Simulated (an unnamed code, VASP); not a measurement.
Two plane-wave programs on In2SbN

```
In Sb N
1.0
     4.06656    0.00000    0.00000
    -2.03328    3.52174    0.00000
     0.00000    0.00000    5.33593
In Sb N
2 1 1
Direct
  0.00000 0.00000 0.74682
  0.00000 0.00000 0.25318
  0.66667 0.33333 0.50000
  0.33333 0.66667 0.00000
```

Change from the starting cell: species swapped into the Ni2SbTe type (P-6m2, No. 187).

Alike in both runs: task relaxation of cell and atoms; functional PBE; k mesh 6 × 6 × 4; occupations gaussian, width 0.1 eV; no spin polarisation.

|  | VASP | unnamed code |
| --- | --- | --- |
| version | VASP 6.6.1 | unnamed code |
| potentials or method | VASP PAW PBE potentials, release 64 (In_d, Sb_d_GW, N) | scalar-relativistic, plane waves, PAW |
| plane-wave cutoff (eV) | 700 | 420 |
| valence electrons in the cell | 46 | 46 |

The unnamed code gave:

| Property | Result |
| --- | --- |
| gap on the k mesh at the Fermi level, each at its own relaxed structure (eV) | none |
| relaxed volume (Å³/atom) | 20.59 |
| relaxed length of the cell vector where the two differ most in proportion (Å) | 8.241 |

Task: Which values does VASP return?

Result: gap on the k mesh at the Fermi level, each at its own relaxed structure (eV): none; relaxed volume (Å³/atom): 20.37; relaxed length of the cell vector where the two differ most in proportion (Å): 8.084.

A gap of «none» marks a metal or a gap that the smearing closes.

Neither program's run includes spin-orbit coupling.

How long it took:

- unnamed code: 185 s of wall time on 1 thread of an Intel Xeon at 2.5 GHz (Skylake/Cascade Lake), started by `dft run input.yaml --threads 1 --pin off --max-ram 2560MiB --backend cpu --events-out ev --progress --plain --runs-dir out`.

Each time is that of a single run on a host shared with other jobs, which can slow it. The unnamed code's time covers its whole relaxation, of 20 steps. The unnamed code was a development build. These times show the scale of the cost.
